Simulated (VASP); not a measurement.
Input of a VASP 6.6.1 run:

POSCAR

```
SnS
1.0
    4.3484819054      0.0000000000      0.0000000000
    0.0000000000      3.9997544255      0.0000000000
    0.0000000000      0.0000000000     29.6690947561
Sn S
2 2
Direct
    0.0989324405      0.0000000000      0.3689580245
    0.5989324405      0.5000000000      0.2714389999
    0.5010675595      0.5000000000      0.3565472286
    0.0010675595      0.0000000000      0.2838497959
```

The input INCAR.step1:

```
SYSTEM = SnS
ALGO = Normal
DIPOL = 0.5 0.5 0.320
EDIFF = 1E-5
ENCUT = 400
GGA = PE
GGA_COMPAT = .FALSE.
IDIPOL = 3
ISIF = 2
ISMEAR = -1
LASPH = .TRUE.
LDIPOL = .TRUE.
LREAL = .FALSE.
LWAVE = .TRUE.
NBANDS = 28
NELM = 120
NELMDL = -8
PREC = Accurate
SIGMA = 0.02
```

The input INCAR.step2:

```
SYSTEM = SnS
ALGO = Normal
DIPOL = 0.5 0.5 0.320
EDIFF = 1E-6
ENCUT = 400
GGA = PE
GGA_COMPAT = .FALSE.
HFSCREEN = 0.2079
IDIPOL = 3
ISIF = 2
ISMEAR = -1
ISTART = 1
LASPH = .TRUE.
LCHARG = .TRUE.
LDIPOL = .TRUE.
LELF = .TRUE.
LHFCALC = .TRUE.
LREAL = .FALSE.
LVACPOTAV = .TRUE.
LVHAR = .TRUE.
LWAVE = .FALSE.
NBANDS = 28
NELM = 120
PREC = Accurate
PRECFOCK = Normal
SIGMA = 0.02
```

KPOINTS

```
k-points
0
G
  4 4 1
  0 0 0
```

Potentials or basis: VASP PAW PBE potentials, release 64 (Sn_d, S).

The run is started by

```bash
$ cat potpaw_PBE.64/Sn_d/POTCAR potpaw_PBE.64/S/POTCAR > POTCAR
$ cp INCAR.step1 INCAR
$ mpirun -np 1 vasp_std > vasp.out
$ cp INCAR.step2 INCAR
$ mpirun -np 1 vasp_std > vasp.out
```

Predict the largest force.

0.009 eV/Å.

Predict the ionisation potential of the upper face.

5.18 eV.

Predict the band gap on the k mesh.

2.44 eV.

Forces in eV/Å, atoms in the order of the input:
```
Sn  -0.009  0.000  0.000
Sn  -0.009  0.000  0.000
S    0.009  0.000  0.001
S    0.009  0.000 -0.001
```

Caveat: the PAW data sets were made with another functional, which shifts forces and pressure a little; spin-orbit coupling is left out, which moves the levels of the heavy elements.

Run time: the HSE06 single point behind this (4 atoms in its input) took 29 min on one MPI rank of Intel Xeon 8259CL. The host was shared with other jobs.
